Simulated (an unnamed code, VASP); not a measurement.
## CeO2 in VASP and in the unnamed code

File POSCAR:

```
CeO2
1.0
    0.0000000000      2.7806940315      2.7806940315
    2.7806940315      0.0000000000      2.7806940315
    2.7806940315      2.7806940315      0.0000000000
Ce O
1 2
Direct
    0.0000000000      0.0000000000      0.0000000000
    0.2500000000      0.2500000000      0.2500000000
    0.7500000000      0.7500000000      0.7500000000
```

The input INCAR.step1:

```
  ALGO = Normal
  EDIFF = 1E-4
  ENCUT = 520
  GGA = PE
  ISMEAR = 0
  LASPH = True
  LCHARG = False
  LREAL = False
  LWAVE = True
  NBANDS = 19
  NELM = 100
  PREC = Accurate
  SIGMA = 0.05
```

File INCAR.step2:

```
  ALGO = Normal
  EDIFF = 1E-7
  ENCUT = 520
  ISIF = 2
  ISMEAR = 0
  ISTART = 1
  LASPH = True
  LCHARG = True
  LELF = True
  LMIXTAU = True
  LREAL = False
  LVHAR = True
  LWAVE = False
  METAGGA = R2SCAN
  NBANDS = 19
  NELM = 100
  PREC = Accurate
  SIGMA = 0.05
```

File KPOINTS:

```
k-points
0
Gamma
  8 8 8
```

Input for the unnamed code:

```yaml
crystal:
  lattice:
    - [0.0, 2.7806940643, 2.7806940643]
    - [2.7806940643, 0.0, 2.7806940643]
    - [2.7806940643, 2.7806940643, 0.0]
  atoms:
    - { symbol: Ce, position: [0.0, 0.0, 0.0] }
    - { symbol: O, position: [0.25, 0.25, 0.25] }
    - { symbol: O, position: [0.75, 0.75, 0.75] }
basis:
  ecutwfc: 500
  ecutrho_ratio: 4
kpoints:
  mp_grid: { grid: [8, 8, 8] }
hamiltonian:
  xc: r2scan
scf:
  occupations: { method: gaussian, width: 0.05 }
output:
  forces: true
  stress: true
  eigenvalues: true
```

Alike in both runs: task single point; functional r2SCAN; k mesh 8 × 8 × 8; occupations gaussian, width 0.05 eV; no spin polarisation.

```csv
,VASP,unnamed code
version,VASP 6.6.1,unnamed code
potentials or method,"VASP PAW PBE potentials, release 64 (Ce, O)","scalar-relativistic, plane waves, PAW"
plane-wave cutoff (eV),520,500
valence electrons in the cell,24,24
```

The unnamed code gave:

```
gap on the k mesh at the Fermi level (eV) : 1.98
least direct gap on the mesh (eV)         : 2.09
pressure (GPa)                            : -11.2
```

Problem. What did VASP give for the same quantities?

Solution. gap on the k mesh at the Fermi level (eV): 1.94; least direct gap on the mesh (eV): 2.05; pressure (GPa): -11.4.

VASP's potentials were made for PBE, not for r2SCAN. With one functional, cell and mesh, what is left measures potentials, basis and numerics.

Neither program's run includes spin-orbit coupling.

Time and hardware:

|  | VASP | unnamed code |
| --- | --- | --- |
| wall time | not given | 3.2 s |
| run on | 1 core | 4 threads |
| processor | AMD EPYC 9R45 (Zen 5) | Arm Neoverse V2 |
| launch command | `mpirun -np 1 vasp_std > vasp.out` | `dft run input.yaml --threads 4 --pin off --max-ram 7168MiB --backend cpu --events-out ev --progress --plain --runs-dir out` |

Each run was timed once on a host shared with other jobs, which can slow it. A run may also have computed things that aren't shown. The unnamed code was a development build.
